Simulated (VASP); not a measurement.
A run of VASP 6.6.1 is set up as follows.

Contents of INCAR:

```
PREC = Accurate ; ENCUT = 500
EDIFF = 1E-6 ; ISMEAR = 0
SIGMA = 0.05 ; LREAL = False
LASPH = True ; NELM = 200
ALGO = Normal ; ISIF = 2
LWAVE = False ; LCHARG = False
ISPIN = 2 ; MAGMOM = 7.12 0
LORBIT = 11 ; LMAXMIX = 6
GGA = PE ; NBANDS = 23
GGA_COMPAT = False
```

KPOINTS

```
Automatic mesh
0
Gamma
  10 10 10
```

File POSCAR:

```
CmSe
1.0
    0.0000000000      3.0007498420      3.0007498420
    3.0007498420      0.0000000000      3.0007498420
    3.0007498420      3.0007498420      0.0000000000
Cm Se
1 1
Direct
    0.5000000000      0.5000000000      0.5000000000
    0.0000000000      0.0000000000      0.0000000000
```

Potentials or basis: VASP PAW PBE potentials, release 64 (Cm, Se).

Command:

```sh
$ cat potpaw_PBE.64/Cm/POTCAR potpaw_PBE.64/Se/POTCAR > POTCAR
$ mpirun -np 1 vasp_std > vasp.out
```

**Question.** What does it give for the pressure?

**Answer.** -4.3 GPa.

**Question.** What does it give for the site moments?

**Answer.** Cm +6.54; Se -0.04 μB.

**Question.** What does it give for the net moment?

**Answer.** 6.74 μB per cell.

Caveat: the magnetic or orbital state may not be the lowest; the cell stands under tension.

Run time: the PBE single point behind this (2 atoms in its input) took 3.6 min of wall time on one MPI rank of Intel Xeon 8259CL. The host was shared, so the time is rough.
